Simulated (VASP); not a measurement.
# MgZn15O16 (P1) in VASP: relaxation of volume and atoms at fixed shape with PBEsol

Aim: the relaxation of volume and atoms at fixed shape of MgZn15O16 with PBEsol.

Program: VASP 6.6.1. These are calculated values, not measurements. Logs are shortened: lines on timing, memory, paths and dates and some standing lists are left out, and cuts for length are marked.

## 1. The cell of the first run

The typed cell holds 128 atoms: a = 12.055 Å, b = 12.055 Å, c = 12.055 Å, α = 60.00°, β = 60.00°, γ = 60.00°.

## 2. Relaxation of volume and atoms at fixed shape, PBEsol

INCAR

```
PREC     = Accurate       # precision mode
ENCUT    = 700            # plane-wave cutoff, eV
EDIFF    = 1E-7           # SCF threshold, eV
ISMEAR   = -1             # smearing method
SIGMA    = 0.05           # smearing width, eV
LREAL    = Auto         
LASPH    = T              # aspherical terms in the spheres
NELM     = 120            # most SCF steps
ALGO     = Normal         # electronic algorithm
ISIF     = 8              # what is computed and relaxed
LWAVE    = F              # write WAVECAR
LCHARG   = F              # write CHGCAR
GGA      = PS             # functional
IBRION   = 2              # ionic algorithm
NSW      = 100            # ionic steps
EDIFFG   = -0.03          # ionic threshold
GGA_COMPAT= F            
NELMIN   = 4            
ISYM     = -1           
KPAR     = 1
```

KPOINTS

```
explicit points
1
Reciprocal
  0.50000000   0.50000000   0.50000000 1
```

POSCAR

```
MgZn15O16
1.0
    0.0000000000      8.5241550000      8.5241550000
    8.5241550000      0.0000000000      8.5241550000
    8.5241550000      8.5241550000      0.0000000000
O Zn Mg
64 60 4
Direct
    0.3731490000      0.1268370000      0.1242220000
    0.8753110000      0.1248610000      0.1253170000
    0.1260030000      0.3740820000      0.3751660000
    0.3775640000      0.6238940000      0.1239580000
    0.3756090000      0.1215410000      0.6256540000
    0.6237490000      0.3771450000      0.3755220000
[... 120 lines left out ...]
    0.2510310000      0.2488510000      0.5008800000
    0.7489140000      0.2515070000      0.4989240000
```

Potentials or basis: VASP PAW PBE potentials, release 64 (O, Zn, Mg).

Command:

```sh
> cat potpaw_PBE.64/O/POTCAR potpaw_PBE.64/Zn/POTCAR potpaw_PBE.64/Mg/POTCAR > POTCAR
> mpirun -np 8 vasp_std > vasp.out
```

OUTCAR:

```text
PREC = Accurate
   ENCUT = 700
   EDIFF = 1E-7
   ISMEAR = -1
   LREAL = Auto
   LASPH = T
   NELM = 120
   ISIF = 8
   GGA = PS
   IBRION = 2
   NSW = 100
   EDIFFG = -0.03
   NELMIN = 4
   ISYM = -1

 ion  position               nearest neighbor table
   1  0.373  0.127  0.124-  80 2.08  94 2.11  69 2.11  66 2.14  81 2.15  95 2.17
   2  0.875  0.125  0.125-  93 2.11  96 2.12  82 2.12  79 2.13  65 2.15  72 2.17
   3  0.126  0.374  0.375-  83 2.12  98 2.13  99 2.13  69 2.13 127 2.14 125 2.14
   4  0.378  0.624  0.124- 100 2.08  86 2.13  70 2.13  99 2.14  84 2.14  73 2.16
   5  0.376  0.122  0.626- 101 2.10 127 2.13  71 2.13  88 2.14 102 2.17 126 2.21
   6  0.624  0.377  0.376-  74 2.07  86 2.12  72 2.12 128 2.12 102 2.12 103 2.13
[... 56 lines left out ...]
  63  0.376  0.875  0.877- 109 2.10  84 2.11 100 2.12  88 2.13 124 2.14 101 2.15
  64  0.872  0.878  0.875- 104 2.10 110 2.12  85 2.16 123 2.16  87 2.17  97 2.18
  65  0.004  0.997  0.001-  21 2.07  15 2.08  39 2.13   2 2.15  42 2.15  28 2.18 109 2.97  84 2.98
                           101 2.98  93 3.01  79 3.03  96 3.03 118 3.04 117 3.04
  66  0.501  0.998  0.002-  24 2.09  38 2.10  16 2.11   1 2.14  43 2.14  25 2.16  87 2.97  94 2.98
                           110 2.99 120 3.00 104 3.00  88 3.01 121 3.01  81 3.02  80 3.02 109 3.02
  67  0.999  0.496  0.001-  36 2.07  10 2.10  17 2.10  32 2.14   7 2.15  45 2.20  93 2.97 115 2.98
                           111 2.99  89 3.00  80 3.00 103 3.01 112 3.01  97 3.02 106 3.03  83 3.04
  68  0.999  0.003  0.499-  33 2.09  20 2.11   8 2.13   9 2.15  48 2.18  29 2.18  98 2.97  79 2.97
                           111 2.99  85 2.99 116 3.00 128 3.01 123 3.02  90 3.03 104 3.03 105 3.04
  69  0.251  0.251  0.248-   1 2.11  34 2.12   3 2.13  18 2.15  17 2.15  33 2.18  80 2.97  81 2.98
                           114 2.99  83 3.00  98 3.00 111 3.00  99 3.01  95 3.02 112 3.02  94 3.02
  70  0.501  0.498  0.999-  13 2.07  47 2.09  30 2.10  34 2.12   4 2.13  19 2.15  95 2.97 108 2.97
                           114 2.98  82 3.00 100 3.01 115 3.02  99 3.03  84 3.03 124 3.03  91 3.04
  71  0.501  0.995  0.502-  31 2.09  46 2.09  12 2.10   5 2.13  18 2.15  35 2.18  92 2.95 124 2.96
                           107 2.98 113 2.99  81 3.00 116 3.02  96 3.02  88 3.02 101 3.02 127 3.04
  72  0.749  0.250  0.254-  20 2.10  35 2.10   6 2.12  19 2.14  36 2.16   2 2.17 128 2.96 102 2.99
                            79 2.99 103 3.01  96 3.02 116 3.02 111 3.02  93 3.03 115 3.03  86 3.03
  73  0.252  0.750  0.251-   9 2.11  37 2.12  23 2.12  38 2.14   4 2.16  21 2.18 119 2.95  90 2.98
                           100 2.98 120 2.98  86 2.99  94 2.99 105 3.01 109 3.03  99 3.03  84 3.04
  74  0.499  0.499  0.497-   6 2.07  23 2.08  40 2.12  41 2.14  11 2.15  26 2.16  86 2.94 102 2.95
[... 31 lines left out ...]
  90  0.251  0.751  0.498-  58 2.11   9 2.12  23 2.13  57 2.15  29 2.17  11 2.17  73 2.98 119 2.98
                            77 2.99 105 2.99 120 3.00 107 3.00  94 3.02 123 3.02  74 3.02 106 3.03
  91  0.502  0.501  0.746-  11 2.08  26 2.10  60 2.14  13 2.14  59 2.16  30 2.17 122 2.95 106 2.99
                           121 3.00  95 3.00  77 3.00  76 3.01 107 3.01  74 3.03 124 3.03 108 3.03
  92  0.749  0.753  0.499-  31 2.08  12 2.10  61 2.10  60 2.13  14 2.15  27 2.15  71 2.95 116 2.97
                           117 2.99  96 2.99  78 3.01 124 3.02 107 3.02  75 3.02 122 3.03 108 3.04
  93  0.999  0.249  0.003-  36 2.10  49 2.10   2 2.11  62 2.14  10 2.15  39 2.16  67 2.97 126 2.99
                            82 2.99  79 3.00 115 3.01  65 3.01 109 3.02  72 3.03 118 3.03  80 3.04
  94  0.252  0.001  0.247-  38 2.10  33 2.11   1 2.11  49 2.13  58 2.14   9 2.15  66 2.98  80 2.98
                            73 2.99 120 3.01 109 3.01  90 3.02  69 3.02  81 3.02  79 3.03  68 3.04
[... 356 lines left out ...]
  ext. energy  EPLUGINS =         0.00000000
  ---------------------------------------------------
  free energy    TOTEN  =      -618.86334709 eV

  energy without entropy =     -618.86334709  energy(sigma->0) =     -618.86334709

------------------------ aborting loop because EDIFF is reached ----------------------------------------

  FORCE on cell =-STRESS in cart. coord.  units (eV):
  Direction    XX          YY          ZZ          XY          YZ          ZX
  --------------------------------------------------------------------------------------
  -------------------------------------------------------------------------------------
  Total        9.8676741      9.4690777      9.4649544     -2.0048036     -1.9535496     -2.0279738
  in kB       12.7626650     12.2471279     12.2417948     -2.5929754     -2.5266845     -2.6229434
  external PRESSURE =      12.4171959 kB  Pullay stress =       0.0000000 kB
[... 467 lines left out ...]
  FREE ENERGIE OF THE ION-ELECTRON SYSTEM (eV)
  ---------------------------------------------------
  free  energy   TOTEN  =      -619.4455508180 eV

  energy  without entropy=     -619.4455508167  energy(sigma->0) =     -619.44555082

[... ionic steps 4 to 10 ...]

--------------------------------------- Ionic step       11  -------------------------------------------

 number of electron    1111.9999833 magnetization

------------------------ aborting loop because EDIFF is reached ----------------------------------------
[... 319 lines left out ...]
--------------------------------------- Ionic step       13  -------------------------------------------

 number of electron    1111.9999811 magnetization

 Free energy of the ion-electron system (eV)
  ---------------------------------------------------
  ext. energy  EPLUGINS =         0.00000000
  ---------------------------------------------------
  free energy    TOTEN  =      -619.64692633 eV

  energy without entropy =     -619.64692633  energy(sigma->0) =     -619.64692633

 E-fermi :   3.7928     XC(G=0): -12.4938

 val. band max:        2.6008720363   @ k =   0.5000   0.5000   0.5000
 cond. band min:       4.9341844020   @ k =   0.5000   0.5000   0.5000
 fundamental gap:      2.3333123657
 Fermi energy:         3.7928356214

 k-point     1 :       0.5000    0.5000    0.5000
  band No.  band energies     occupation
      1     -15.6904      2.00000
      2     -15.6807      2.00000
      3     -15.2929      2.00000
      4     -15.2897      2.00000
      5     -15.2892      2.00000
      6     -15.2804      2.00000
[... 560 lines left out ...]
    567       7.6297      0.00000
    568       7.6772      0.00000
 [bands above 568 left out]

------------------------ aborting loop because EDIFF is reached ----------------------------------------

  FORCE on cell =-STRESS in cart. coord.  units (eV):
  Direction    XX          YY          ZZ          XY          YZ          ZX
  --------------------------------------------------------------------------------------
  -------------------------------------------------------------------------------------
  Total       -0.5066941     -0.5565207     -0.6509015     -1.9353335     -1.9523088     -1.9221638
  in kB       -0.6520466     -0.7161667     -0.8376220     -2.4905118     -2.5123567     -2.4735642
  external PRESSURE =      -0.7352784 kB  Pullay stress =       0.0000000 kB
[... 143 lines left out ...]
  FREE ENERGIE OF THE ION-ELECTRON SYSTEM (eV)
  ---------------------------------------------------
  free  energy   TOTEN  =      -619.6469263291 eV

  energy  without entropy=     -619.6469263282  energy(sigma->0) =     -619.64692633

 reached required accuracy - stopping structural energy minimisation
```

OSZICAR:

```text
N       E                     dE             d eps       ncg     rms          rms(c)
DAV:   1     0.207495274563E+05    0.20750E+05   -0.52270E+05  1344   0.308E+03
DAV:   2     0.481520441436E+04   -0.15934E+05   -0.15154E+05  1344   0.877E+02
DAV:   3     0.666329538259E+02   -0.47486E+04   -0.44302E+04  1352   0.348E+02
[... 192 lines left out ...]
DAV:   6    -0.619646924629E+03   -0.70586E-06   -0.36420E-05  1584   0.211E-02    0.146E-02
DAV:   7    -0.619646924610E+03    0.18917E-07   -0.36625E-06  1640   0.101E-02    0.112E-02
DAV:   8    -0.619646926079E+03   -0.14682E-05   -0.45440E-06  1752   0.126E-02    0.403E-03
DAV:   9    -0.619646926362E+03   -0.28333E-06   -0.38080E-06  1504   0.633E-03    0.304E-03
DAV:  10    -0.619646926329E+03    0.32771E-07   -0.38166E-07  1184   0.256E-03
  13 F= -.61964693E+03 E0= -.61964693E+03  d E =-.191298E-02
```

CONTCAR:

```text
MgZn15O16
   1.00000000000000
     0.0000000000000000    8.5385199780424692    8.5385199780424692
     8.5385199780424692    0.0000000000000000    8.5385199780424692
     8.5385199780424692    8.5385199780424692    0.0000000000000000
  O               Zn              Mg
    64    60     4
Direct
     0.3746706988440897    0.1261635080177428    0.1251145365149043
     0.8751187225854637    0.1248690652831199    0.1254976731195115
     0.1254730415854450    0.3749253458670085    0.3779983950538409
     0.3748990825207448    0.6248745851452245    0.1254866196148642
     0.3723848198180455    0.1276210325918700    0.6255471684128617
     0.6260548610543144    0.3740964521757527    0.3769036179117564
[... 120 lines left out ...]
     0.2509683510028964    0.2493790446869501    0.4996712078603953
     0.7502128017658208    0.2500416434266805    0.5003382073328653

  0.00000000E+00  0.00000000E+00  0.00000000E+00
  0.00000000E+00  0.00000000E+00  0.00000000E+00
  0.00000000E+00  0.00000000E+00  0.00000000E+00
  0.00000000E+00  0.00000000E+00  0.00000000E+00
  0.00000000E+00  0.00000000E+00  0.00000000E+00
  0.00000000E+00  0.00000000E+00  0.00000000E+00
[... 120 lines left out ...]
  0.00000000E+00  0.00000000E+00  0.00000000E+00
  0.00000000E+00  0.00000000E+00  0.00000000E+00
```

Run time: 2 h. Hardware: 8 MPI ranks of Intel Xeon 6975P-C (Granite Rapids), shared host; peak memory 0.79 GiB.

Results:

* Free energy: -619.6469 eV
* Relaxed volume: 9.73 Å³/atom
* Relaxed cell: a = 12.075 Å, b = 12.075 Å, c = 12.075 Å, α = 60.00°, β = 60.00°, γ = 60.00°
* Space group after relaxing (to 0.1 Å): C2 (No. 5)
* Energy gained by relaxing: 6.1 meV/atom
* Ionic steps: 13
* Pressure after relaxing: -0.1 GPa
* Largest force after relaxing: 0.024 eV/Å
* Band gap on the k mesh: 2.33 eV

Forces on the atoms (eV/Å):
```
O   -0.010  0.003 -0.013
O    0.005 -0.002  0.006
O    0.004 -0.006  0.006
O    0.000  0.001 -0.001
O   -0.004 -0.001  0.023
O   -0.009 -0.001  0.000
O    0.004  0.005  0.008
O    0.001 -0.010 -0.005
O    0.000 -0.001  0.008
O   -0.001  0.006  0.008
O    0.003  0.004 -0.001
O   -0.005  0.001 -0.012
O    0.004  0.000 -0.013
O    0.001 -0.007  0.001
O   -0.002 -0.002  0.001
O   -0.008  0.006 -0.006
O    0.001  0.002 -0.003
O   -0.007 -0.006 -0.001
O   -0.007  0.001 -0.004
O   -0.004  0.000  0.003
O    0.012  0.000 -0.001
O    0.006  0.003  0.007
O    0.001  0.008 -0.002
O   -0.009  0.005 -0.009
O   -0.008 -0.003  0.009
O    0.002 -0.006 -0.001
O    0.001  0.000 -0.001
O    0.007 -0.004 -0.001
O   -0.011 -0.001 -0.010
O    0.002  0.005 -0.002
O    0.004 -0.001 -0.002
O    0.006  0.004  0.006
O   -0.010  0.007 -0.009
O   -0.002  0.001 -0.002
O    0.003 -0.014 -0.003
O    0.000  0.002  0.005
O    0.002 -0.009  0.004
O    0.005  0.003 -0.001
O    0.004  0.002  0.007
O   -0.003  0.005  0.005
O    0.011  0.001 -0.015
O    0.001  0.000  0.007
O   -0.002 -0.006 -0.006
O    0.004 -0.011 -0.004
O    0.000  0.004 -0.002
O   -0.012  0.003 -0.011
O    0.006  0.007  0.009
O    0.002  0.000  0.011
O    0.001  0.008  0.000
O   -0.009  0.009 -0.016
O   -0.001  0.008  0.004
O    0.000 -0.003  0.004
O   -0.003  0.000 -0.002
O   -0.003  0.001  0.000
O   -0.005 -0.012  0.011
O    0.008 -0.010 -0.001
O   -0.001  0.001  0.001
O   -0.004 -0.002 -0.006
O   -0.001  0.000 -0.003
O   -0.011  0.010 -0.010
O    0.004 -0.001  0.011
O    0.009 -0.007  0.003
O    0.002  0.003  0.006
O   -0.007 -0.001  0.004
Zn   0.003 -0.006  0.004
Zn  -0.006  0.010 -0.001
Zn  -0.001  0.003 -0.001
Zn   0.001 -0.005 -0.005
Zn  -0.003 -0.002 -0.006
Zn   0.003  0.000 -0.006
Zn   0.004  0.001  0.002
Zn  -0.001  0.002  0.001
Zn   0.005 -0.008  0.016
Zn   0.003 -0.001  0.008
Zn   0.003 -0.007 -0.003
Zn   0.003 -0.001 -0.002
Zn  -0.003  0.008  0.007
Zn   0.013  0.004 -0.006
Zn   0.002  0.002 -0.003
Zn   0.001  0.007 -0.003
Zn  -0.009  0.004 -0.012
Zn  -0.004  0.003 -0.009
Zn   0.003  0.005  0.004
Zn  -0.004 -0.008  0.010
Zn   0.005 -0.002  0.002
Zn  -0.009 -0.008  0.004
Zn  -0.006  0.001 -0.003
Zn  -0.005 -0.002 -0.002
Zn   0.004  0.002 -0.001
Zn   0.004 -0.002  0.002
Zn   0.008 -0.001 -0.002
Zn   0.004  0.001 -0.004
Zn   0.004  0.002  0.001
Zn   0.000  0.002 -0.002
Zn  -0.007  0.006 -0.004
Zn  -0.004 -0.007  0.005
Zn  -0.002  0.007  0.001
Zn   0.007 -0.008  0.006
Zn   0.000 -0.005  0.005
Zn  -0.007  0.000  0.007
Zn   0.008 -0.002  0.005
Zn  -0.001 -0.011 -0.005
Zn   0.002  0.002  0.003
Zn  -0.001  0.002  0.000
Zn   0.008 -0.005  0.001
Zn   0.007  0.003 -0.002
Zn  -0.001  0.000 -0.011
Zn   0.005  0.008 -0.009
Zn  -0.002 -0.005 -0.001
Zn  -0.010  0.004  0.005
Zn   0.011  0.000  0.002
Zn  -0.003  0.003  0.010
Zn   0.000  0.009 -0.006
Zn  -0.010 -0.003 -0.007
Zn  -0.002 -0.004  0.009
Zn   0.000 -0.008  0.003
Zn  -0.006  0.005 -0.002
Zn   0.001 -0.002 -0.003
Zn   0.005 -0.009 -0.009
Zn  -0.001  0.005  0.003
Zn  -0.008  0.001  0.001
Zn   0.006  0.007 -0.002
Zn   0.003  0.002  0.005
Zn   0.003  0.002 -0.002
Mg   0.005  0.001  0.003
Mg  -0.005 -0.005  0.001
Mg   0.010 -0.003 -0.003
Mg   0.000  0.000  0.004
```

The path:
| step | energy change (eV) | largest force (eV/Å) | pressure (GPa) | volume (Å³) |
| --- | --- | --- | --- | --- |
| 1 | 0.0000 | 0.8610 | 1.24 | 1238.75 |
| 2 | -0.5744 | 0.2893 | -1.02 | 1252.25 |
| 3 | -0.5822 | 0.2867 | -1.28 | 1253.96 |
| 4 | -0.7157 | 0.2022 | 0.36 | 1242.55 |
| 5 | -0.7171 | 0.1941 | 0.61 | 1240.96 |
| 6 | -0.7608 | 0.1067 | 0.06 | 1244.34 |
| 7 | -0.7631 | 0.1239 | -0.07 | 1245.19 |
| 8 | -0.7759 | 0.0563 | -0.05 | 1245.04 |
| 9 | -0.7774 | 0.0593 | -0.04 | 1244.96 |
| 10 | -0.7811 | 0.0410 | 0.05 | 1244.36 |
| 11 | -0.7812 | 0.0408 | 0.14 | 1243.71 |
| 12 | -0.7817 | 0.0338 | 0.09 | 1243.99 |
| 13 | -0.7836 | 0.0236 | -0.07 | 1245.02 |

Levels at points of the mesh, in eV from the valence-band top:
```csv
k point,band 552,band 553,band 554,band 555,band 556,band 557,band 558,band 559,band 560,band 561
"(0.50, 0.50, 0.50)",-0.04,-0.03,-0.02,-0.01,0.00,2.33,2.37,4.19,4.21,4.22
```

Caveat: the PAW data sets were made with another functional, which shifts forces and pressure a little; a shifted mesh leaves out Γ, where band edges can lie.
